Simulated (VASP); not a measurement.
# Mg16O in VASP: notebook

Mg16O is run at these levels: PBE; tasks: single point.

All numbers are computed with VASP 6.6.1; they aren't measurements. Logs are shortened: lines on timing, memory, paths and dates and some standing lists are left out, and cuts for length are marked.

## Step 1: The cell of the first run

The cell holds a slab with vacuum, 17 atoms: a = 6.420 Å, b = 6.420 Å, c = 24.715 Å, α = 90.00°, β = 90.00°, γ = 120.00°.

## Step 2: Single point, PBE

INCAR reads:

```
SYSTEM = Mg16O
  PREC = Accurate
  ENCUT = 520
  EDIFF = 1E-7
  ISMEAR = 0
  SIGMA = 0.1
  LREAL = Auto
  LASPH = .TRUE.
  NELM = 60
  ALGO = Normal
  ISIF = 2
  LWAVE = .FALSE.
  LCHARG = .TRUE.
  LDIPOL = .TRUE.
  IDIPOL = 3
  DIPOL = 0.5 0.5 0.333
  GGA = PE
  LELF = .TRUE.
  LVHAR = .TRUE.
  LVACPOTAV = .TRUE.
  NBANDS = 33
```

KPOINTS reads:

```
regular mesh
0
G
  6 6 1
  0 0 0
```

POSCAR reads:

```
Mg16O
1.0
    6.4201385705      0.0000000000      0.0000000000
   -3.2100692852      5.5600030979      0.0000000000
    0.0000000000      0.0000000000     24.7147783802
Mg O
16 1
Direct
    0.3333333333      0.1666666667      0.1618464847
    0.3333333333      0.6666666667      0.1618464847
    0.8333333333      0.1666666667      0.1618464847
    0.8333333333      0.6666666667      0.1618464847
    0.1666666667      0.3333333333      0.2657906286
    0.1666666667      0.8333333333      0.2657906286
    0.6666666667      0.3333333333      0.2657906286
    0.6666666667      0.8333333333      0.2657906286
    0.3333333333      0.1666666667      0.3682830748
    0.3333333333      0.6666666667      0.3682830748
    0.8333333333      0.1666666667      0.3682830748
    0.8333333333      0.6666666667      0.3682830748
    0.1666666667      0.3333333333      0.4739989249
    0.1666666667      0.8333333333      0.4739989249
    0.6666666667      0.3333333333      0.4739989249
    0.6666666667      0.8333333333      0.4739989249
    0.6111111111     -0.1111111111      0.5804129885
```

Potentials or basis: VASP PAW PBE potentials, release 64 (Mg, O).

Launch:

```sh
> cat potpaw_PBE.64/Mg/POTCAR potpaw_PBE.64/O/POTCAR > POTCAR
> mpirun -np 1 vasp_std > vasp.out
```

OUTCAR:

```text
SYSTEM = Mg16O
   PREC = Accurate
   ENCUT = 520
   EDIFF = 1E-7
   ISMEAR = 0
   LREAL = Auto
   LASPH = .TRUE.
   NELM = 60
   ISIF = 2
   GGA = PE

 ion  position               nearest neighbor table
   1  0.333  0.167  0.162-   5 3.17   7 3.17   6 3.17   3 3.21   3 3.21   2 3.21   2 3.21   4 3.21
                             4 3.21
   2  0.333  0.667  0.162-   6 3.17   8 3.17   5 3.17   4 3.21   4 3.21   1 3.21   1 3.21   3 3.21
                             3 3.21
   3  0.833  0.167  0.162-   7 3.17   5 3.17   8 3.17   1 3.21   1 3.21   4 3.21   4 3.21   2 3.21
                             2 3.21
   4  0.833  0.667  0.162-   8 3.17   6 3.17   7 3.17   2 3.21   2 3.21   3 3.21   3 3.21   1 3.21
                             1 3.21
   5  0.167  0.333  0.266-   9 3.14  11 3.14  10 3.14   1 3.17   3 3.17   2 3.17   7 3.21   7 3.21
                             6 3.21   6 3.21   8 3.21   8 3.21
   6  0.167  0.833  0.266-  10 3.14  12 3.14   9 3.14   2 3.17   4 3.17   1 3.17   8 3.21   8 3.21
                             5 3.21   5 3.21   7 3.21   7 3.21
   7  0.667  0.333  0.266-  11 3.14   9 3.14  12 3.14   3 3.17   1 3.17   4 3.17   5 3.21   5 3.21
                             8 3.21   8 3.21   6 3.21   6 3.21
   8  0.667  0.833  0.266-  12 3.14  10 3.14  11 3.14   4 3.17   2 3.17   3 3.17   6 3.21   6 3.21
                             7 3.21   7 3.21   5 3.21   5 3.21
   9  0.333  0.167  0.368-   5 3.14   7 3.14   6 3.14  13 3.20  15 3.20  14 3.20  11 3.21  11 3.21
                            10 3.21  10 3.21  12 3.21  12 3.21
  10  0.333  0.667  0.368-   6 3.14   8 3.14   5 3.14  14 3.20  16 3.20  13 3.20  12 3.21  12 3.21
                             9 3.21   9 3.21  11 3.21  11 3.21
  11  0.833  0.167  0.368-   7 3.14   5 3.14   8 3.14  15 3.20  13 3.20  16 3.20   9 3.21   9 3.21
                            12 3.21  12 3.21  10 3.21  10 3.21
  12  0.833  0.667  0.368-   8 3.14   6 3.14   7 3.14  16 3.20  14 3.20  15 3.20  10 3.21  10 3.21
                            11 3.21  11 3.21   9 3.21   9 3.21
  13  0.167  0.333  0.474-   9 3.20  11 3.20  10 3.20  15 3.21  15 3.21  14 3.21  14 3.21  16 3.21
                            16 3.21
  14  0.167  0.833  0.474-  10 3.20  12 3.20   9 3.20  16 3.21  16 3.21  13 3.21  13 3.21  15 3.21
                            15 3.21
  15  0.667  0.333  0.474-  11 3.20   9 3.20  12 3.20  13 3.21  13 3.21  16 3.21  16 3.21  14 3.21
                            14 3.21
  16  0.667  0.833  0.474-  17 2.70  12 3.20  10 3.20  11 3.20  14 3.21  14 3.21  15 3.21  15 3.21
                            13 3.21  13 3.21
  17  0.611  0.889  0.580-  16 2.70

  LATTYP: Found a hexagonal cell.
 ALAT       =     6.4201385705
 C/A-ratio  =     3.8495708634

  Lattice vectors:

 A1 = (   6.4201385705,   0.0000000000,   0.0000000000)
 A2 = (  -3.2100692852,   5.5600030979,   0.0000000000)
 A3 = (   0.0000000000,   0.0000000000,  24.7147783802)

Analysis of symmetry for initial positions (statically):
=====================================================================
 Subroutine PRICEL returns:
 Original cell was already a primitive cell.

 Routine SETGRP: Setting up the symmetry group for a
 hexagonal supercell.

 Subroutine GETGRP returns: Found  2 space group operations
 (whereof  1 operations were pure point group operations)
 out of a pool of 24 trial point group operations.

The static configuration has the point symmetry C_1 .
 The point group associated with its full space group is C_1h.

Analysis of symmetry for dynamics (positions and initial velocities):
=====================================================================
 Subroutine PRICEL returns:
 Original cell was already a primitive cell.

 Routine SETGRP: Setting up the symmetry group for a
 hexagonal supercell.

 Subroutine GETGRP returns: Found  2 space group operations
 (whereof  1 operations were pure point group operations)
 out of a pool of 24 trial point group operations.

The dynamic configuration has the point symmetry C_1 .
 The point group associated with its full space group is C_1h.

 Subroutine INISYM returns: Found  2 space group operations
 (whereof  1 operations are pure point group operations),
 and found     1 'primitive' translations

----------------------------------------------------------------------------------------

                                     Primitive cell

  volume of cell :     882.2185

  direct lattice vectors                    reciprocal lattice vectors
     6.420138570  0.000000000  0.000000000     0.155759878  0.089928007  0.000000000
[... 63 lines left out ...]
  Shift w.r.t. Gamma in fractional coordinates (k-lattice)
     0.000000000  0.000000000  0.000000000

 Subroutine IBZKPT returns following result:
 ===========================================

 Found     13 irreducible k-points:

 Following reciprocal coordinates:
            Coordinates               Weight
  0.000000  0.000000  0.000000      1.000000
  0.166667  0.000000  0.000000      4.000000
 -0.166667  0.166667  0.000000      2.000000
  0.333333  0.000000  0.000000      4.000000
 -0.333333  0.333333  0.000000      2.000000
  0.500000  0.000000  0.000000      2.000000
  0.500000  0.500000  0.000000      1.000000
  0.166667  0.166667  0.000000      2.000000
 -0.166667  0.333333  0.000000      4.000000
  0.333333  0.166667  0.000000      4.000000
 -0.166667  0.500000  0.000000      4.000000
  0.500000  0.333333  0.000000      4.000000
  0.333333  0.333333  0.000000      2.000000
   k-points           NKPTS =     13   k-points in BZ     NKDIM =     13   number of bands    NBANDS=     33
   number of dos      NEDOS =    301   number of ions     NIONS =     17
   total plane-waves  NPLWV = 442368
   dimension x,y,z NGX =    48 NGY =   48 NGZ =  192
   dimension x,y,z NGXF=    96 NGYF=   96 NGZF=  384
   ions per type =              16   1
   NGX,Y,Z   is equivalent  to a cutoff of  12.43, 12.43, 12.92 a.u.
   NGXF,Y,Z  is equivalent  to a cutoff of  24.86, 24.86, 25.83 a.u.
 SYSTEM =  Mg16O
   PREC   = accura    normal or accurate (medium, high low for compatibility)
   ISTART =      0    job   : 0-new  1-cont  2-samecut
   ICHARG =      2    charge: 1-file 2-atom 10-const
   ISPIN  =      1    spin polarized calculation?
   LNONCOLLINEAR =      F non collinear calculations
   LSORBIT =      F    spin-orbit coupling
   LASPH  =      T    aspherical Exc in radial PAW
   ENCUT  =  520.0 eV  38.22 Ry    6.18 a.u.  11.94 11.94 45.95*2*pi/ulx,y,z
   NELM   =     60;   NELMIN=  2; NELMDL= -5     # of ELM steps
   EDIFF  = 0.1E-06   stopping-criterion for ELM
   LREAL  =      T    real-space projection
   EDIFFG = 0.1E-05   stopping-criterion for IOM
   NSW    =      0    number of steps for IOM
   IBRION =     -1    ionic relax: 0-MD 1-quasi-New 2-CG
   NFREE  =      0    steps in history (QN), initial steepest desc. (CG)
   ISIF   =      2    stress and relaxation
   ISYM   =      2    0-nonsym 1-usesym 2-fastsym
   POTIM  = 0.5000    time-step for ionic-motion
   TEBEG  =    0.0;   TEEND  =   0.0 temperature during run
   PSTRESS=    0.0 pullay stress
   NELECT =      38.0000    total number of electrons
   NUPDOWN=      -1.0000    fix difference up-down
   EMIN   =  10.00;   EMAX   =-10.00  energy-range for DOS
   EFERMI =   0.00;   METHOD = LEGACY
   ISMEAR =     0;   SIGMA  =   0.10  broadening in eV -4-tet -1-fermi 0-gaus
   EFERMI_NEDOS =   21; number of points for ismear=-14 and -15
   IALGO  =     38    algorithm
   IMIX   =      4    mixing-type and parameters
     AMIX     =   0.40;   BMIX     =  1.00
     AMIX_MAG =   1.60;   BMIX_MAG =  1.00
  volume/ion in A,a.u.               =      51.90       350.21
  Fermi-wavevector in a.u.,A,eV,Ry     =   0.573866  1.084450  4.480703  0.329322
  Thomas-Fermi vector in A             =   1.615322
   LORBIT       =      0    0 simple, 1 ext, 2 COOP (PROOUT), +10 PAW based schemes
   GGA     = PE    functional components
   LHFCALC =     F    Hartree Fock is set to
   AEXX    =    0.0000 exact exchange contribution
   IVDW    =     0    specifies the selected vdW correction
   LEPSILON=     F    determine dielectric tensor
   LRPA    =     F    only Hartree local field effects (RPA)
 non-spin polarized calculation
 Gauss-broadening in eV      SIGMA  =   0.10
  energy-cutoff  :      520.00
  volume of cell :      882.22
 maximum number of plane-waves:     23826
   NGX = 23   NGY = 23   NGZ = 91

 dipolmoment           0.000000      0.000000     -0.403381 electrons x Angstroem

 number of electron      38.0000002 magnetization

 dipolmoment           0.000000      0.000000      0.644109 electrons x Angstroem

 Free energy of the ion-electron system (eV)
  ---------------------------------------------------
  ext. energy  EPLUGINS =         0.00000000
  ---------------------------------------------------
  free energy    TOTEN  =       -24.80668501 eV

  energy without entropy =      -24.74345044  energy(sigma->0) =      -24.77506772

 E-fermi :  -1.8371     XC(G=0):  -4.3753

 val. band max:       -1.8535002562   @ k =   0.1667   0.1667   0.0000
 cond. band min:      -1.8338412945   @ k =   0.3333   0.0000   0.0000
 fundamental gap:      0.0196589616
 Fermi energy:        -1.8370655599

 k-point     1 :       0.0000    0.0000    0.0000
  band No.  band energies     occupation
      1     -16.6955      2.00000
      2      -8.4879      2.00000
      3      -7.6352      2.00000
      4      -6.3119      2.00000
      5      -4.4423      2.00000
      6      -3.7620      2.00000
[... 431 lines left out ...]
     30       1.1271      0.00000
     31       1.3231      0.00000
 [bands above 31 left out]

------------------------ aborting loop because EDIFF is reached ----------------------------------------

  FORCE on cell =-STRESS in cart. coord.  units (eV):
  Direction    XX          YY          ZZ          XY          YZ          ZX
  --------------------------------------------------------------------------------------
  -------------------------------------------------------------------------------------
  Total       -3.9244333     -3.8630150     -5.7920773      0.0531899     -0.1048650      0.1816316
  in kB       -7.1270759     -7.0155354    -10.5188624      0.0965969     -0.1904431      0.3298571
  external PRESSURE =      -8.2204912 kB  Pullay stress =       0.0000000 kB

 VOLUME and BASIS-vectors are now :
 -----------------------------------------------------------------------------
  energy-cutoff  :      520.00
  volume of cell :      882.22
      direct lattice vectors                 reciprocal lattice vectors
     6.420138570  0.000000000  0.000000000     0.155759878  0.089928007  0.000000000
    -3.210069285  5.560003098  0.000000000     0.000000000  0.179856015  0.000000000
     0.000000000  0.000000000 24.714778380     0.000000000  0.000000000  0.040461621

 POSITION                                       TOTAL-FORCE (eV/Angst)
 -----------------------------------------------------------------------------------
      1.60503      0.92667      4.00000         0.012260     -0.007078     -0.067358
     -0.00000      3.70667      4.00000         0.006905      0.016381     -0.060840
      4.81510      0.92667      4.00000        -0.010734     -0.014170     -0.060840
      3.21007      3.70667      4.00000        -0.008589      0.004959     -0.071344
      0.00000      1.85333      6.56896         0.004373     -0.002525     -0.013814
     -1.60503      4.63334      6.56896         0.007205      0.006909     -0.007063
[... 9 lines left out ...]
      1.60503      4.63334     11.71478        -0.241412      0.139379      1.727434
      1.07002      4.94222     14.34478         0.075065     -0.043339     -2.682584
 -----------------------------------------------------------------------------------
    total drift:                               -0.000105      0.000060      0.012119

  FREE ENERGIE OF THE ION-ELECTRON SYSTEM (eV)
  ---------------------------------------------------
  free  energy   TOTEN  =       -24.8066850067 eV

  energy  without entropy=      -24.7434504424  energy(sigma->0) =      -24.77506772

 vacuum level on the upper side and lower side of the slab         5.150         1.884
```

It took 9.9 min on 1 thread of Intel Xeon 6975P-C (Granite Rapids), shared host; peak memory 0.94 GiB.

What came out:

```
Free energy            : -24.8067 eV
Largest force          : 2.684 eV/Å
Band gap on the k mesh : zero (bands 19 and 20 overlap by 0.71 eV)
```

Forces on the atoms (eV/Å):
```
Mg   0.012 -0.007 -0.067
Mg   0.007  0.016 -0.061
Mg  -0.011 -0.014 -0.061
Mg  -0.009  0.005 -0.071
Mg   0.004 -0.003 -0.014
Mg   0.007  0.007 -0.007
Mg  -0.002 -0.010 -0.007
Mg  -0.006  0.003 -0.002
Mg   0.008 -0.005  0.092
Mg   0.015  0.014  0.095
Mg  -0.005 -0.019  0.095
Mg  -0.019  0.011  0.077
Mg  -0.019  0.011  0.225
Mg   0.122  0.001  0.331
Mg   0.060 -0.106  0.331
Mg  -0.241  0.139  1.727
O    0.075 -0.043 -2.683
```

Levels at points of the mesh, in eV from the Fermi level:
| k point | band 14 | band 15 | band 16 | band 17 | band 18 | band 19 | band 20 | band 21 | band 22 | band 23 |
| --- | --- | --- | --- | --- | --- | --- | --- | --- | --- | --- |
| (0.00, 0.00, 0.00) | -1.16 | -1.12 | -1.10 | -1.10 | -0.92 | -0.35 | -0.23 | -0.20 | 0.23 | 0.26 |
| (0.50, 0.00, 0.00) | -1.03 | -1.01 | -0.42 | -0.24 | -0.18 | 0.48 | 0.51 | 0.71 | 0.83 | 1.49 |
| (0.50, 0.50, 0.00) | -1.03 | -1.01 | -0.43 | -0.25 | -0.18 | 0.48 | 0.52 | 0.73 | 0.80 | 1.49 |

(Part 1 of 2 ends here.)
